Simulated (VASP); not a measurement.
# CoSi (P2_13) in VASP: relaxation of cell and atoms with PBE

Aim: the relaxation of cell and atoms of CoSi with PBE.

All numbers are computed with VASP 6.6.1; they aren't measurements. Logs are shortened: lines on timing, memory, paths and dates and some standing lists are left out, and cuts for length are marked.

### 1 The cell of the first run

It takes space group P2_13 (No. 198, cubic). Conventional cell: a = 4.431 Å, b = 4.431 Å, c = 4.431 Å, α = 90.00°, β = 90.00°, γ = 90.00°. Co (site symmetry 3) has 7 Si at 2.31 to 2.43 Å and 6 Co at 2.72 Å within 3.1 Å. Si (site symmetry 3) has 7 Co at 2.31 to 2.43 Å and 6 Si at 2.74 Å within 3.1 Å.

### 2 Relaxation of cell and atoms, PBE

File INCAR:

```
SYSTEM = CoSi
PREC = Accurate
ENCUT = 600
EDIFF = 1E-7
ISMEAR = 0
SIGMA = 0.1
LREAL = .FALSE.
LASPH = .TRUE.
NELM = 80
ALGO = Normal
ISIF = 3
LWAVE = .FALSE.
LCHARG = .FALSE.
GGA = PE
IBRION = 2
NSW = 80
EDIFFG = -0.001
```

File KPOINTS:

```
Automatic mesh
0
G
  8 8 8
  0 0 0
```

File POSCAR:

```
CoSi
1.0
    4.4307234415      0.0000000000      0.0000000000
    0.0000000000      4.4307234415      0.0000000000
    0.0000000000      0.0000000000      4.4307234415
Co Si
4 4
Direct
    0.1447094016      0.1447094016      0.1447094016
    0.6447094016      0.3552905984      0.8552905984
    0.8552905984      0.6447094016      0.3552905984
    0.3552905984      0.8552905984      0.6447094016
    0.8431281249      0.8431281249      0.8431281249
    0.3431281249      0.6568718751      0.1568718751
    0.1568718751      0.3431281249      0.6568718751
    0.6568718751      0.1568718751      0.3431281249
```

Potentials or basis: VASP PAW PBE potentials, release 64 (Co, Si).

Launch:

```sh
cat potpaw_PBE.64/Co/POTCAR potpaw_PBE.64/Si/POTCAR > POTCAR
mpirun -np 1 vasp_std > vasp.out
```

OUTCAR:

```text
SYSTEM = CoSi
   PREC = Accurate
   ENCUT = 600
   EDIFF = 1E-7
   ISMEAR = 0
   LREAL = .FALSE.
   LASPH = .TRUE.
   NELM = 80
   ISIF = 3
   GGA = PE
   IBRION = 2
   NSW = 80
   EDIFFG = -0.001

 ion  position               nearest neighbor table
   1  0.145  0.145  0.145-   5 2.31   6 2.33   7 2.33   8 2.33   6 2.43   7 2.43   8 2.43   4 2.72
                             4 2.72   2 2.72   3 2.72   3 2.72   2 2.72
   2  0.645  0.355  0.855-   6 2.31   5 2.33   7 2.33   8 2.33   7 2.43   8 2.43   5 2.43   3 2.72
                             3 2.72   4 2.72   4 2.72   1 2.72   1 2.72
   3  0.855  0.645  0.355-   7 2.31   6 2.33   5 2.33   8 2.33   8 2.43   5 2.43   6 2.43   2 2.72
                             2 2.72   4 2.72   1 2.72   4 2.72   1 2.72
   4  0.355  0.855  0.645-   8 2.31   6 2.33   7 2.33   5 2.33   6 2.43   7 2.43   5 2.43   1 2.72
                             1 2.72   2 2.72   3 2.72   3 2.72   2 2.72
   5  0.843  0.843  0.843-   1 2.31   2 2.33   3 2.33   4 2.33   2 2.43   3 2.43   4 2.43   6 2.74
                             7 2.74   7 2.74   6 2.74   8 2.74   8 2.74
   6  0.343  0.657  0.157-   2 2.31   1 2.33   3 2.33   4 2.33   3 2.43   4 2.43   1 2.43   5 2.74
                             8 2.74   8 2.74   5 2.74   7 2.74   7 2.74
   7  0.157  0.343  0.657-   3 2.31   2 2.33   1 2.33   4 2.33   4 2.43   1 2.43   2 2.43   5 2.74
                             5 2.74   8 2.74   8 2.74   6 2.74   6 2.74
   8  0.657  0.157  0.343-   4 2.31   2 2.33   3 2.33   1 2.33   2 2.43   3 2.43   1 2.43   6 2.74
                             6 2.74   7 2.74   7 2.74   5 2.74   5 2.74

  LATTYP: Found a simple cubic cell.
 ALAT       =     4.4307234415

  Lattice vectors:

 A1 = (   4.4307234415,   0.0000000000,   0.0000000000)
 A2 = (   0.0000000000,   4.4307234415,   0.0000000000)
 A3 = (   0.0000000000,   0.0000000000,   4.4307234415)

Analysis of symmetry for initial positions (statically):
=====================================================================
 Subroutine PRICEL returns:
 Original cell was already a primitive cell.

 Routine SETGRP: Setting up the symmetry group for a
 simple cubic supercell.

 Subroutine GETGRP returns: Found 12 space group operations
 (whereof  3 operations were pure point group operations)
 out of a pool of 48 trial point group operations.

The static configuration has the point symmetry C_3 .
 The point group associated with its full space group is T   .

Analysis of symmetry for dynamics (positions and initial velocities):
=====================================================================
 Subroutine PRICEL returns:
 Original cell was already a primitive cell.

 Routine SETGRP: Setting up the symmetry group for a
 simple cubic supercell.

[... 139 lines left out ...]
  Fermi-wavevector in a.u.,A,eV,Ry     =   1.379118  2.606154 25.877810  1.901965
  Thomas-Fermi vector in A             =   2.504117
   LORBIT       =      0    0 simple, 1 ext, 2 COOP (PROOUT), +10 PAW based schemes
   GGA     = PE    functional components
   LHFCALC =     F    Hartree Fock is set to
   AEXX    =    0.0000 exact exchange contribution
   IVDW    =     0    specifies the selected vdW correction
   LEPSILON=     F    determine dielectric tensor
   LRPA    =     F    only Hartree local field effects (RPA)
 conjugate gradient relaxation of ions
 non-spin polarized calculation
 Gauss-broadening in eV      SIGMA  =   0.10
  energy-cutoff  :      600.00
  volume of cell :       86.98
 maximum number of plane-waves:      2945
   NGX = 17   NGY = 17   NGZ = 17

--------------------------------------- Ionic step        1  -------------------------------------------

 number of electron      52.0000004 magnetization

 Free energy of the ion-electron system (eV)
  ---------------------------------------------------
  ext. energy  EPLUGINS =         0.00000000
  ---------------------------------------------------
  free energy    TOTEN  =       -54.75069126 eV

  energy without entropy =      -54.74380740  energy(sigma->0) =      -54.74724933

------------------------ aborting loop because EDIFF is reached ----------------------------------------

  FORCE on cell =-STRESS in cart. coord.  units (eV):
  Direction    XX          YY          ZZ          XY          YZ          ZX
  --------------------------------------------------------------------------------------
  -------------------------------------------------------------------------------------
  Total       -0.0573627     -0.0573627     -0.0573627     -0.0000000     -0.0000000      0.0000000
  in kB       -1.0566136     -1.0566136     -1.0566136     -0.0000000     -0.0000000      0.0000000
  external PRESSURE =      -1.0566136 kB  Pullay stress =       0.0000000 kB
[... 107 lines left out ...]
  FREE ENERGIE OF THE ION-ELECTRON SYSTEM (eV)
  ---------------------------------------------------
  free  energy   TOTEN  =       -54.7507676039 eV

  energy  without entropy=      -54.7439084380  energy(sigma->0) =      -54.74733802

[... ionic steps 4 to 12 ...]

--------------------------------------- Ionic step       13  -------------------------------------------

 number of electron      52.0000003 magnetization

------------------------ aborting loop because EDIFF is reached ----------------------------------------
[... 79 lines left out ...]
--------------------------------------- Ionic step       15  -------------------------------------------

 number of electron      52.0000003 magnetization

 Free energy of the ion-electron system (eV)
  ---------------------------------------------------
  ext. energy  EPLUGINS =         0.00000000
  ---------------------------------------------------
  free energy    TOTEN  =       -54.75083529 eV

  energy without entropy =      -54.74398650  energy(sigma->0) =      -54.74741089

 E-fermi :  12.1330     XC(G=0): -12.8709

 val. band max:       12.1138052793   @ k =   0.5000   0.5000   0.3750
 cond. band min:      12.2524438711   @ k =   0.3750   0.3750   0.3750
 fundamental gap:      0.1386385918
 Fermi energy:        12.1329671636

 k-point     1 :       0.0000    0.0000    0.0000
  band No.  band energies     occupation
      1      -1.5589      2.00000
      2       3.9379      2.00000
      3       3.9379      2.00000
      4       3.9379      2.00000
      5       6.6387      2.00000
      6       6.6387      2.00000
[... 805 lines left out ...]
     30      14.1078      0.00000
     31      14.9606      0.00000

 [... further k-points ...]
[... 5 lines left out ...]
  --------------------------------------------------------------------------------------
  -------------------------------------------------------------------------------------
  Total        0.0022057      0.0022057      0.0022057      0.0000000      0.0000000      0.0000000
  in kB        0.0406571      0.0406571      0.0406571      0.0000000      0.0000000      0.0000000
  external PRESSURE =       0.0406571 kB  Pullay stress =       0.0000000 kB
[... 23 lines left out ...]
  FREE ENERGIE OF THE ION-ELECTRON SYSTEM (eV)
  ---------------------------------------------------
  free  energy   TOTEN  =       -54.7508352853 eV

  energy  without entropy=      -54.7439865038  energy(sigma->0) =      -54.74741089

 reached required accuracy - stopping structural energy minimisation
```

OSZICAR:

```text
N       E                     dE             d eps       ncg     rms          rms(c)
DAV:   1     0.378193991548E+03    0.37819E+03   -0.24917E+04  2790   0.216E+03
DAV:   2    -0.252027749805E+02   -0.40340E+03   -0.39407E+03  2790   0.431E+02
DAV:   3    -0.589000217872E+02   -0.33697E+02   -0.32725E+02  3253   0.146E+02
[... 92 lines left out ...]
  14 F= -.54750835E+02 E0= -.54747411E+02  d E =-.218447E-07
       N       E                     dE             d eps       ncg     rms          rms(c)
DAV:   1    -0.547508353860E+02   -0.22060E-06   -0.30044E-06  3392   0.147E-02    0.226E-03
DAV:   2    -0.547508353784E+02    0.75888E-08   -0.16756E-06  3705   0.160E-02    0.243E-03
DAV:   3    -0.547508352853E+02    0.93178E-07   -0.68116E-07  2634   0.104E-02
  15 F= -.54750835E+02 E0= -.54747411E+02  d E =-.115823E-06
```

CONTCAR:

```text
CoSi
   1.00000000000000
     4.4296790736102603    0.0000000000000000    0.0000000000000000
    -0.0000000000000000    4.4296790736102603    0.0000000000000000
    -0.0000000000000000   -0.0000000000000000    4.4296790736102603
  Co              Si
     4     4
Direct
     0.1450926782859363    0.1450926782859363    0.1450926782859363
     0.6450926782859365    0.3549073217140636    0.8549073217140635
     0.8549073217140635    0.6450926782859365    0.3549073217140636
     0.3549073217140636    0.8549073217140635    0.6450926782859365
     0.8432159664474249    0.8432159664474249    0.8432159664474249
     0.3432159664474250    0.6567840335525751    0.1567840335525750
     0.1567840335525750    0.3432159664474250    0.6567840335525751
     0.6567840335525751    0.1567840335525750    0.3432159664474250

  0.00000000E+00  0.00000000E+00  0.00000000E+00
  0.00000000E+00  0.00000000E+00  0.00000000E+00
  0.00000000E+00  0.00000000E+00  0.00000000E+00
  0.00000000E+00  0.00000000E+00  0.00000000E+00
  0.00000000E+00  0.00000000E+00  0.00000000E+00
  0.00000000E+00  0.00000000E+00  0.00000000E+00
  0.00000000E+00  0.00000000E+00  0.00000000E+00
  0.00000000E+00  0.00000000E+00  0.00000000E+00
```

It took 4.8 min on 1 thread of Intel Xeon 6975P-C (Granite Rapids), shared host; peak memory 0.28 GiB.

Results:

```
Free energy                           : -54.7508 eV
Relaxed volume                        : 10.86 Å³/atom
Relaxed cell                          : a = 4.430 Å, b = 4.430 Å, c = 4.430 Å, α = 90.00°, β = 90.00°, γ = 90.00°
Space group after relaxing (to 0.1 Å) : P2_13 (No. 198)
Energy gained by relaxing             : 0.0 meV/atom
Ionic steps                           : 15
Pressure after relaxing               : 0.0 GPa
Band gap on the k mesh                : zero (bands 26 and 27 overlap by 0.21 eV)
```

The path:
```tsv
step	energy change (eV)	largest force (eV/Å)	pressure (GPa)	volume (Å³)
1	0.0000	0.0200	-0.11	86.98
2	-0.0001	0.0153	0.10	86.89
3	-0.0001	0.0152	0.11	86.89
4	-0.0001	0.0072	0.07	86.90
5	-0.0001	0.0017	0.02	86.92
6	-0.0001	0.0015	0.03	86.92
7	-0.0001	0.0007	-0.02	86.93
8	-0.0001	0.0010	-0.02	86.93
9	-0.0001	0.0012	-0.02	86.92
10	-0.0001	0.0014	0.00	86.92
11	-0.0001	0.0014	-0.03	86.92
12	-0.0001	0.0014	0.03	86.92
13	-0.0001	0.0014	-0.01	86.92
14	-0.0001	0.0014	0.01	86.92
15	-0.0001	0.0009	0.00	86.92
```

Final structure:
```
CELL_PARAMETERS angstrom
4.42968 0.00000 0.00000
0.00000 4.42968 0.00000
0.00000 0.00000 4.42968
ATOMIC_POSITIONS crystal
Co 0.14509 0.14509 0.14509
Co 0.64509 0.35491 0.85491
Co 0.85491 0.64509 0.35491
Co 0.35491 0.85491 0.64509
Si 0.84322 0.84322 0.84322
Si 0.34322 0.65678 0.15678
Si 0.15678 0.34322 0.65678
Si 0.65678 0.15678 0.34322
```

Caveat: the run has no spin polarisation. Spin polarisation is off, so any magnetic state and its effect on volume and gap are missing.

The gap in the log of VASP goes by the Fermi energy; the results here count the filled bands.